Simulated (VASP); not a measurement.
# VO2 (P4_2/mnm) in VASP: notebook, part 2 of 2

VASP 6.6.1. The steps go on from the part before.

**3. Single point, PBE, collinear spin, ferromagnetic start**

This run uses another cell than the first one, of 9.90 Å³/atom.

Contents of INCAR:

```
SYSTEM = VO2
ALGO = Normal
EDIFF = 1E-6
ENCUT = 600
GGA = PE
GGA_COMPAT = .False.
ISIF = 2
ISMEAR = -1
ISPIN = 2
LASPH = .True.
LCHARG = .False.
LMAXMIX = 4
LORBIT = 11
LREAL = .False.
LWAVE = .False.
MAGMOM = 2 2 0 0 0 0
NBANDS = 38
NELM = 200
PREC = Accurate
SIGMA = 0.05
```

Contents of KPOINTS:

```
k-points
0
Gamma
  6 6 9
  0 0 0
```

Contents of POSCAR:

```
VO2
1.0
    4.4462864423      0.0000000000      0.0000000000
    0.0000000000      4.4462864423      0.0000000000
    0.0000000000      0.0000000000      3.0033037399
V O
2 4
Direct
    0.5000000000      0.5000000000      0.5000000000
    0.0000000000      0.0000000000      0.0000000000
    0.2003580000      0.7996420000      0.5000000000
    0.7996420000      0.2003580000      0.5000000000
    0.7003580000      0.7003580000      0.0000000000
    0.2996420000      0.2996420000      0.0000000000
```

Potentials or basis: VASP PAW PBE potentials, release 64 (V_sv, O).

Started as:

```bash
cat potpaw_PBE.64/V_sv/POTCAR potpaw_PBE.64/O/POTCAR > POTCAR
mpirun -np 1 vasp_std > vasp.out
```

OUTCAR:

```text
SYSTEM = VO2
   EDIFF = 1E-6
   ENCUT = 600
   GGA = PE
   ISIF = 2
   ISMEAR = -1
   ISPIN = 2
   LASPH = .True.
   LORBIT = 11
   LREAL = .False.
   NELM = 200
   PREC = Accurate

 ion  position               nearest neighbor table
   1  0.500  0.500  0.500-   3 1.88   4 1.88   5 1.96   6 1.96   5 1.96   6 1.96
   2  0.000  0.000  0.000-   5 1.88   6 1.88   3 1.96   4 1.96   3 1.96   4 1.96
   3  0.200  0.800  0.500-   1 1.88   2 1.96   2 1.96
   4  0.800  0.200  0.500-   1 1.88   2 1.96   2 1.96
   5  0.700  0.700  0.000-   2 1.88   1 1.96   1 1.96
   6  0.300  0.300  0.000-   2 1.88   1 1.96   1 1.96

  LATTYP: Found a simple tetragonal cell.
 ALAT       =     4.4462864423
 C/A-ratio  =     0.6754633960

  Lattice vectors:

 A1 = (   4.4462864423,   0.0000000000,   0.0000000000)
 A2 = (   0.0000000000,   4.4462864423,   0.0000000000)
 A3 = (   0.0000000000,   0.0000000000,   3.0033037399)

Analysis of symmetry for initial positions (statically):
=====================================================================
 Subroutine PRICEL returns:
 Original cell was already a primitive cell.

 Routine SETGRP: Setting up the symmetry group for a
 simple tetragonal supercell.
[... 2135 lines left out ...]
  Total        2.5893747      2.5893747     -4.4195697      0.0000000      0.0000000      0.0000000
  in kB       69.8733144     69.8733144   -119.2604473      0.0000000      0.0000000      0.0000000
  external PRESSURE =       6.8287272 kB  Pullay stress =       0.0000000 kB

 VOLUME and BASIS-vectors are now :
 -----------------------------------------------------------------------------
  energy-cutoff  :      600.00
  volume of cell :       59.37
      direct lattice vectors                 reciprocal lattice vectors
     4.446286442  0.000000000  0.000000000     0.224906787  0.000000000  0.000000000
     0.000000000  4.446286442  0.000000000     0.000000000  0.224906787  0.000000000
     0.000000000  0.000000000  3.003303740     0.000000000  0.000000000  0.332966655

 POSITION                                       TOTAL-FORCE (eV/Angst)
 -----------------------------------------------------------------------------------
      2.22314      2.22314      1.50165         0.000000      0.000000      0.000000
      0.00000      0.00000      0.00000         0.000000      0.000000      0.000000
      0.89085      3.55544      1.50165        -0.161123      0.161123      0.000000
      3.55544      0.89085      1.50165         0.161123     -0.161123      0.000000
      3.11399      3.11399      0.00000        -0.161123     -0.161123      0.000000
      1.33229      1.33229      0.00000         0.161123      0.161123      0.000000
 -----------------------------------------------------------------------------------
    total drift:                                0.000000      0.000000      0.000000

  FREE ENERGIE OF THE ION-ELECTRON SYSTEM (eV)
  ---------------------------------------------------
  free  energy   TOTEN  =       -51.7535767391 eV

  energy  without entropy=      -51.7129843839  energy(sigma->0) =      -51.73328056

 total charge

# of ion       s       p       d       tot
------------------------------------------
    1        2.280   6.326   2.882  11.487
    2        2.280   6.326   2.882  11.487
    3        1.569   3.478   0.000   5.047
    4        1.569   3.478   0.000   5.047
    5        1.569   3.478   0.000   5.047
    6        1.569   3.478   0.000   5.047
--------------------------------------------------
tot         10.837  26.563   5.763  43.163

 magnetization (x)

# of ion       s       p       d       tot
------------------------------------------
    1        0.015   0.012   1.040   1.067
    2        0.015   0.012   1.040   1.067
    3       -0.002  -0.058   0.000  -0.060
    4       -0.002  -0.058   0.000  -0.060
    5       -0.002  -0.058   0.000  -0.060
    6       -0.002  -0.058   0.000  -0.060
--------------------------------------------------
tot          0.023  -0.208   2.079   1.894
```

stdout:

```text
POSCAR found type information on POSCAR V O
 POSCAR found :  2 types and       6 ions
 scaLAPACK will be used
 LDA part: xc-table for (Slater+PW92), standard interpolation
 POSCAR, INCAR and KPOINTS ok, starting setup
 FFT: planning ... GRIDC
 FFT: planning ... GRID_SOFT
 FFT: planning ... GRID
 WAVECAR not read
 entering main loop
```

Wall time 3 min (1 thread of AMD EPYC 9R45 (Zen 5), shared host); peak memory 0.29 GiB.

Results:

```
Free energy                                           : -51.7536 eV
Pressure                                              : 0.7 GPa
Largest force                                         : 0.228 eV/Å
Band gap on the k mesh                                : zero (filled and empty bands overlap)
Net moment                                            : 2.00 μB per cell
Site moments                                          : V +1.07; O -0.06 μB
Valence electrons inside the program's atomic spheres : V 11.49; O 5.05
```

Forces on the atoms (eV/Å):
```
V    0.000  0.000  0.000
V    0.000  0.000  0.000
O   -0.161  0.161  0.000
O    0.161 -0.161  0.000
O   -0.161 -0.161  0.000
O    0.161  0.161  0.000
```

Caveat: the stress differs along the axes, from -12 to 7 GPa; semilocal functionals often make such compounds metallic where correlation or magnetic order opens a gap, which also shifts bond lengths.

**4. Single point, LDA, collinear spin, ferromagnetic start**

This run uses another cell than the first one, of 10.93 Å³/atom.

Contents of INCAR:

```
SYSTEM = VO2
PREC = Accurate ; ENCUT = 600
EDIFF = 1E-6 ; ISMEAR = -1
SIGMA = 0.05 ; LREAL = .False.
LASPH = .True. ; NELM = 200
ALGO = Normal ; ISIF = 2
LWAVE = .False. ; LCHARG = .True.
ISPIN = 2 ; MAGMOM = 2 2 0 0 0 0
LORBIT = 11 ; LMAXMIX = 4
LELF = .True. ; LVHAR = .True.
NBANDS = 38 ; GGA_COMPAT = .False.
```

Contents of KPOINTS:

```
Automatic mesh
0
Gamma
  6 6 9
  0 0 0
```

POSCAR: that of step 3 with these lines changed.

```diff
@@ -2,5 +2,5 @@
 1.0
-    4.4462864423      0.0000000000      0.0000000000
-    0.0000000000      4.4462864423      0.0000000000
-    0.0000000000      0.0000000000      3.0033037399
+    4.5956009987      0.0000000000      0.0000000000
+    0.0000000000      4.5956009987      0.0000000000
+    0.0000000000      0.0000000000      3.1041602572
 V O
```

Potentials or basis: VASP PAW LDA potentials, release 64 (V_sv, O).

Started as:

```bash
cat potpaw_LDA.64/V_sv/POTCAR potpaw_LDA.64/O/POTCAR > POTCAR
mpirun -np 1 vasp_std > vasp.out
```

Run time: 5.1 min. Hardware: 1 thread of Intel Xeon Platinum 8375C at 2.90GHz (Ice Lake), shared host; peak memory 0.33 GiB.

It converged, with:

* Free energy: -56.1574 eV
* Pressure: -31.5 GPa
* Largest force: 0.339 eV/Å
* Band gap on the k mesh: zero (filled and empty bands overlap)
* Net moment: 2.00 μB per cell
* Site moments: V +1.05; O -0.06 μB
* Valence electrons inside the program's atomic spheres: V 11.31; O 4.95

Forces in eV/Å, atoms in the order of the input:
```
V    0.000  0.000  0.000
V    0.000  0.000  0.000
O   -0.240  0.240  0.000
O    0.240 -0.240  0.000
O   -0.240 -0.240  0.000
O    0.240  0.240  0.000
```

Stress tensor (GPa, compression positive):
```
-25.23   0.00   0.00
  0.00 -25.23   0.00
  0.00   0.00 -43.99
```

Levels at points of the mesh, in eV from the Fermi level:
Spin up:
```csv
k point,band 22,band 23,band 24,band 25,band 26,band 27,band 28,band 29,band 30,band 31
"(0.00, 0.00, 0.00)",-1.48,-1.48,-0.98,-0.69,-0.46,-0.34,-0.32,-0.32,1.59,1.73
"(0.50, 0.00, 0.00)",-3.16,-1.70,-1.70,-0.12,-0.12,0.35,0.35,0.83,0.83,3.08
"(0.50, 0.50, 0.00)",-2.67,-2.30,-2.30,-0.65,-0.65,-0.30,-0.30,1.21,1.21,2.90
```
Spin down:
```
           k point  band 22  band 23  band 24  band 25  band 26  band 27
(0.00, 0.00, 0.00)    -1.57    -1.57    -1.10     0.36     0.47     0.58
(0.50, 0.00, 0.00)    -3.06    -1.79    -1.79     0.85     0.85     1.23
(0.50, 0.50, 0.00)    -2.70    -2.34    -2.34     0.35     0.35     0.67
```

Caveat: the stress differs along the axes, from -44 to -25 GPa; semilocal functionals often make such compounds metallic where correlation or magnetic order opens a gap, which also shifts bond lengths.

**5. The runs side by side**

```tsv
level	potentials or basis	cell	gap on the mesh (eV)	pressure (GPa)	moment (μB)	largest force (eV/Å)
PBE	VASP PAW PBE potentials, release 64 (V_sv, O)	a = 4.415, b = 4.415, c = 2.982 Å, 6 atoms	none	6.1	2.00	0.22
PBE	VASP PAW PBE potentials, release 64 (V_sv, O)	a = 4.446, b = 4.446, c = 3.003 Å, 6 atoms	none	0.7	2.00	0.23
LDA	VASP PAW LDA potentials, release 64 (V_sv, O)	a = 4.596, b = 4.596, c = 3.104 Å, 6 atoms	none	-31.5	2.00	0.34
```

Alike in all rows: task single point; spin collinear, ferromagnetic start; k mesh 6 × 6 × 9; cutoff (eV) 600; smearing fermi-dirac 0.05 eV.

Caveats: semilocal functionals often make such compounds metallic where correlation or magnetic order opens a gap, which also shifts bond lengths; the stress differs along the axes, from -7 to 13 GPa (at least some runs); the stress differs along the axes, from -12 to 7 GPa (at least some runs); the stress differs along the axes, from -44 to -25 GPa (at least some runs).

Total energies depend on the potentials used, so only differences within one code and one set of settings carry meaning.
